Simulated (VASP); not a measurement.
# CrBr (Fm-3m) in VASP: single point with r2SCAN

Aim: the single point of CrBr with r2SCAN.

Program: VASP 6.6.1. These are calculated values, not measurements. Logs are shortened: lines on timing, memory, paths and dates and some standing lists are left out, and cuts for length are marked.

### 1 The cell of the first run

Symmetry: Fm-3m, No. 225, cubic system. Conventional cell: a = 5.636 Å, b = 5.636 Å, c = 5.636 Å, α = 90.00°, β = 90.00°, γ = 90.00°. Br (site symmetry m-3m) has 6 Cr at 2.82 Å within 3.7 Å. Within 3.7 Å of Cr (site symmetry m-3m) lie 6 Br at 2.82 Å.

### 2 Single point, r2SCAN

The input, POSCAR:

```
CrBr
1.0
    0.0000000000      2.8179210000      2.8179210000
    2.8179210000      0.0000000000      2.8179210000
    2.8179210000      2.8179210000      0.0000000000
Br Cr
1 1
Direct
    0.0000000000      0.0000000000      0.0000000000
    0.5000000000      0.5000000000      0.5000000000
```

The input, INCAR.step1:

```
SYSTEM = CrBr
ALGO = Normal
EDIFF = 1E-5
ENCUT = 550
GGA = PE
GGA_COMPAT = .FALSE.
ISMEAR = 0
LASPH = .TRUE.
LCHARG = .FALSE.
LREAL = .FALSE.
LWAVE = .TRUE.
NBANDS = 16
NELM = 120
PREC = Accurate
SIGMA = 0.1204
```

The input, INCAR.step2:

```
SYSTEM = CrBr
ALGO = Normal
EDIFF = 1E-6
ENCUT = 550
GGA_COMPAT = .FALSE.
ISIF = 2
ISMEAR = 0
ISTART = 1
LASPH = .TRUE.
LCHARG = .FALSE.
LMIXTAU = .TRUE.
LREAL = .FALSE.
LWAVE = .FALSE.
METAGGA = R2SCAN
NBANDS = 16
NELM = 120
PREC = Accurate
SIGMA = 0.1204
```

The input, KPOINTS:

```
k-points
0
G
  10 10 10
  0 0 0
```

Potentials or basis: VASP PAW PBE potentials, release 64 (Br, Cr_pv).

Started as:

```sh
$ cat potpaw_PBE.64/Br/POTCAR potpaw_PBE.64/Cr_pv/POTCAR > POTCAR
$ cp INCAR.step1 INCAR
$ mpirun -np 1 vasp_std > vasp.out
$ cp INCAR.step2 INCAR
$ mpirun -np 1 vasp_std > vasp.out
```

OUTCAR:

```text
SYSTEM = CrBr
   EDIFF = 1E-6
   ENCUT = 550
   ISIF = 2
   ISMEAR = 0
   ISTART = 1
   LASPH = .TRUE.
   LREAL = .FALSE.
   METAGGA = R2SCAN
   NELM = 120
   PREC = Accurate

 ion  position               nearest neighbor table
   1  0.000  0.000  0.000-   2 2.82   2 2.82   2 2.82   2 2.82   2 2.82   2 2.82
   2  0.500  0.500  0.500-   1 2.82   1 2.82   1 2.82   1 2.82   1 2.82   1 2.82

  LATTYP: Found a face centered cubic cell.
 ALAT       =     5.6358420000

  Lattice vectors:

 A1 = (   0.0000000000,   2.8179210000,   2.8179210000)
 A2 = (   2.8179210000,   0.0000000000,   2.8179210000)
 A3 = (   2.8179210000,   2.8179210000,   0.0000000000)

Analysis of symmetry for initial positions (statically):
=====================================================================
 Subroutine PRICEL returns:
 Original cell was already a primitive cell.

 Routine SETGRP: Setting up the symmetry group for a
 face centered cubic supercell.

 Subroutine GETGRP returns: Found 48 space group operations
 (whereof 48 operations were pure point group operations)
 out of a pool of 48 trial point group operations.

The static configuration has the point symmetry O_h .

Analysis of symmetry for dynamics (positions and initial velocities):
=====================================================================
 Subroutine PRICEL returns:
 Original cell was already a primitive cell.

 Routine SETGRP: Setting up the symmetry group for a
 face centered cubic supercell.

 Subroutine GETGRP returns: Found 48 space group operations
 (whereof 48 operations were pure point group operations)
 out of a pool of 48 trial point group operations.

The dynamic configuration has the point symmetry O_h .

 Subroutine INISYM returns: Found 48 space group operations
 (whereof 48 operations are pure point group operations),
 and found     1 'primitive' translations

----------------------------------------------------------------------------------------

                                     Primitive cell

  volume of cell :      44.7524

  direct lattice vectors                    reciprocal lattice vectors
     0.000000000  2.817921000  2.817921000    -0.177435776  0.177435776  0.177435776
     2.817921000  0.000000000  2.817921000     0.177435776 -0.177435776  0.177435776
     2.817921000  2.817921000  0.000000000     0.177435776  0.177435776 -0.177435776

  length of vectors
     3.985142096  3.985142096  3.985142096     0.307327780  0.307327780  0.307327780

  position of ions in fractional coordinates (direct lattice)
     0.000000000  0.000000000  0.000000000
     0.500000000  0.500000000  0.500000000

  ion indices of the primitive-cell ions
   primitive index   ion index
                 1           1
                 2           2

----------------------------------------------------------------------------------------

 KPOINTS: k-points

Automatic generation of k-mesh.
 Grid dimensions read from file:
 generate k-points for:   10   10   10

 Generating k-lattice:

  Cartesian coordinates                     Fractional coordinates (reciprocal lattice)
    -0.017743578  0.017743578  0.017743578     0.100000000  0.000000000  0.000000000
     0.017743578 -0.017743578  0.017743578     0.000000000  0.100000000  0.000000000
     0.017743578  0.017743578 -0.017743578     0.000000000  0.000000000  0.100000000

  Length of vectors
     0.030732778  0.030732778  0.030732778

  Shift w.r.t. Gamma in fractional coordinates (k-lattice)
     0.000000000  0.000000000  0.000000000

 Subroutine IBZKPT returns following result:
 ===========================================

 Found     47 irreducible k-points:

 Following reciprocal coordinates:
            Coordinates               Weight
  0.000000  0.000000  0.000000      1.000000
  0.100000  0.000000  0.000000      8.000000
  0.200000  0.000000  0.000000      8.000000
  0.300000  0.000000  0.000000      8.000000
  0.400000  0.000000  0.000000      8.000000
  0.500000  0.000000  0.000000      4.000000
[... 16 lines left out ...]
  0.300000  0.300000  0.000000      6.000000
  0.400000  0.300000  0.000000     24.000000
 [... further k-points ...]
   k-points           NKPTS =     47   k-points in BZ     NKDIM =     47   number of bands    NBANDS=     16
   number of dos      NEDOS =    301   number of ions     NIONS =      2
   total plane-waves  NPLWV =  27000
   dimension x,y,z NGX =    30 NGY =   30 NGZ =   30
   dimension x,y,z NGXF=    60 NGYF=   60 NGZF=   60
   ions per type =               1   1
   NGX,Y,Z   is equivalent  to a cutoff of  12.51, 12.51, 12.51 a.u.
   NGXF,Y,Z  is equivalent  to a cutoff of  25.03, 25.03, 25.03 a.u.
 SYSTEM =  CrBr
   PREC   = accura    normal or accurate (medium, high low for compatibility)
   ISTART =      1    job   : 0-new  1-cont  2-samecut
   ICHARG =      0    charge: 1-file 2-atom 10-const
   ISPIN  =      1    spin polarized calculation?
   LNONCOLLINEAR =      F non collinear calculations
   LSORBIT =      F    spin-orbit coupling
   LASPH  =      T    aspherical Exc in radial PAW
   ENCUT  =  550.0 eV  40.42 Ry    6.36 a.u.   7.62  7.62  7.62*2*pi/ulx,y,z
   NELM   =    120;   NELMIN=  2; NELMDL=  0     # of ELM steps
   EDIFF  = 0.1E-05   stopping-criterion for ELM
   LREAL  =      F    real-space projection
   EDIFFG = 0.1E-04   stopping-criterion for IOM
   NSW    =      0    number of steps for IOM
   IBRION =     -1    ionic relax: 0-MD 1-quasi-New 2-CG
   NFREE  =      0    steps in history (QN), initial steepest desc. (CG)
   ISIF   =      2    stress and relaxation
   ISYM   =      2    0-nonsym 1-usesym 2-fastsym
   POTIM  = 0.5000    time-step for ionic-motion
   TEBEG  =    0.0;   TEEND  =   0.0 temperature during run
   PSTRESS=    0.0 pullay stress
   NELECT =      19.0000    total number of electrons
   NUPDOWN=      -1.0000    fix difference up-down
   EMIN   =  10.00;   EMAX   =-10.00  energy-range for DOS
   EFERMI =   0.00;   METHOD = LEGACY
   ISMEAR =     0;   SIGMA  =   0.12  broadening in eV -4-tet -1-fermi 0-gaus
   EFERMI_NEDOS =   21; number of points for ismear=-14 and -15
   IALGO  =     38    algorithm
   IMIX   =      4    mixing-type and parameters
     AMIX     =   0.40;   BMIX     =  1.00
     AMIX_MAG =   1.60;   BMIX_MAG =  1.00
  volume/ion in A,a.u.               =      22.38       151.00
  Fermi-wavevector in a.u.,A,eV,Ry     =   1.230421  2.325159 20.598362  1.513937
  Thomas-Fermi vector in A             =   2.365271
   LORBIT       =      0    0 simple, 1 ext, 2 COOP (PROOUT), +10 PAW based schemes
   METAGGA = R2SCAN    functional components
   LHFCALC =     F    Hartree Fock is set to
   AEXX    =    0.0000 exact exchange contribution
   IVDW    =     0    specifies the selected vdW correction
   LEPSILON=     F    determine dielectric tensor
   LRPA    =     F    only Hartree local field effects (RPA)
 non-spin polarized calculation
 Gauss-broadening in eV      SIGMA  =   0.12
  energy-cutoff  :      550.00
  volume of cell :       44.75
 maximum number of plane-waves:      1363
   NGX = 15   NGY = 15   NGZ = 15

 number of electron      19.0000006 magnetization

 Free energy of the ion-electron system (eV)
  ---------------------------------------------------
  ext. energy  EPLUGINS =         0.00000000
  ---------------------------------------------------
  free energy    TOTEN  =       -25.14732594 eV

  energy without entropy =      -25.07710402  energy(sigma->0) =      -25.11221498

 E-fermi :   5.9416     XC(G=0): -10.3697

 val. band max:        5.9288472782   @ k =  -0.3000   0.3000   0.1000
 cond. band min:       5.9476039167   @ k =   0.1000   0.0000   0.0000
 fundamental gap:      0.0187566385
 Fermi energy:         5.9416377835

 k-point     1 :       0.0000    0.0000    0.0000
  band No.  band energies     occupation
      1     -38.1615      2.00000
      2     -38.1613      2.00000
      3     -38.1599      2.00000
      4     -12.8329      2.00000
      5       0.9274      2.00000
      6       0.9274      2.00000
[... 8 lines left out ...]
     15      14.0651      0.00000
     16      14.0653      0.00000

 k-point     2 :       0.1000    0.0000    0.0000
  band No.  band energies     occupation
      1     -38.1620      2.00000
      2     -38.1614      2.00000
      3     -38.1601      2.00000
      4     -12.7895      2.00000
      5       0.4813      2.00000
      6       0.8317      2.00000
[... 8 lines left out ...]
     15      13.1032      0.00000
     16      13.9455      0.00000

 k-point     3 :       0.2000    0.0000    0.0000
  band No.  band energies     occupation
      1     -38.1636      2.00000
      2     -38.1617      2.00000
      3     -38.1605      2.00000
      4     -12.6725      2.00000
      5      -0.4215      2.00000
      6       0.6043      2.00000
[... 8 lines left out ...]
     15      12.3861      0.00000
     16      13.1766      0.00000

 k-point     4 :       0.3000    0.0000    0.0000
  band No.  band energies     occupation
      1     -38.1658      2.00000
      2     -38.1619      2.00000
      3     -38.1608      2.00000
      4     -12.5202      2.00000
      5      -1.2888      2.00000
      6       0.3580      2.00000
[... 8 lines left out ...]
     15      12.0900      0.00000
     16      12.0901      0.00000
[... 324 lines left out ...]
 k-point    22 :      -0.2000    0.2000    0.0000
  band No.  band energies     occupation
      1     -38.1658      2.00000
      2     -38.1619      2.00000
      3     -38.1619      2.00000
      4     -12.4783      2.00000
      5      -1.2010      2.00000
      6      -0.0183      2.00000
[... 8 lines left out ...]
     15      11.5422      0.00000
     16      12.0648      0.00000

 k-point    23 :       0.3000    0.3000    0.0000
  band No.  band energies     occupation
      1     -38.1641      2.00000
      2     -38.1633      2.00000
      3     -38.1630      2.00000
      4     -12.4537      2.00000
      5      -1.1650      2.00000
      6       0.2333      2.00000
[... 8 lines left out ...]
     15      11.9223      0.00000
     16      12.3791      0.00000

 k-point    24 :       0.4000    0.3000    0.0000
  band No.  band energies     occupation
      1     -38.1653      2.00000
      2     -38.1636      2.00000
      3     -38.1633      2.00000
      4     -12.3672      2.00000
      5      -1.3711      2.00000
      6      -0.0217      2.00000
[... 8 lines left out ...]
     15      11.9474      0.00000
     16      12.3787      0.00000

 [... further k-points ...]

------------------------ aborting loop because EDIFF is reached ----------------------------------------

  FORCE on cell =-STRESS in cart. coord.  units (eV):
  Direction    XX          YY          ZZ          XY          YZ          ZX
  --------------------------------------------------------------------------------------
  -------------------------------------------------------------------------------------
  Total       -2.6667653     -2.6667653     -2.6667653      0.0000000      0.0000000      0.0000000
  in kB      -95.4726420    -95.4726420    -95.4726420      0.0000000      0.0000000      0.0000000
  external PRESSURE =     -95.4726420 kB  Pullay stress =       0.0000000 kB

 VOLUME and BASIS-vectors are now :
 -----------------------------------------------------------------------------
  energy-cutoff  :      550.00
  volume of cell :       44.75
      direct lattice vectors                 reciprocal lattice vectors
     0.000000000  2.817921000  2.817921000    -0.177435776  0.177435776  0.177435776
     2.817921000  0.000000000  2.817921000     0.177435776 -0.177435776  0.177435776
     2.817921000  2.817921000  0.000000000     0.177435776  0.177435776 -0.177435776

 POSITION                                       TOTAL-FORCE (eV/Angst)
 -----------------------------------------------------------------------------------
      0.00000      0.00000      0.00000         0.000000     -0.000000      0.000000
      2.81792      2.81792      2.81792        -0.000000      0.000000     -0.000000
 -----------------------------------------------------------------------------------
    total drift:                                0.000000      0.000000      0.000000

  FREE ENERGIE OF THE ION-ELECTRON SYSTEM (eV)
  ---------------------------------------------------
  free  energy   TOTEN  =       -25.1473259407 eV

  energy  without entropy=      -25.0771040170  energy(sigma->0) =      -25.11221498
```

Wall time 1.9 min (1 thread of Intel Xeon 8481C, shared host); peak memory 0.19 GiB.

Results:

* Free energy: -25.1473 eV
* Pressure: -9.5 GPa
* Band gap on the k mesh: zero (an odd number of electrons rules out a gap without spin polarisation)

Caveat: the cell stands under tension; the PAW data sets were made with another functional, which shifts forces and pressure a little; an odd number of electrons without spin polarisation forces a metal; a magnetic or distorted state may lie lower; the run has no spin polarisation; semilocal functionals often make such compounds metallic where correlation or magnetic order opens a gap, which also shifts bond lengths. Spin polarisation is off, so any magnetic state and its effect on volume and gap are missing.
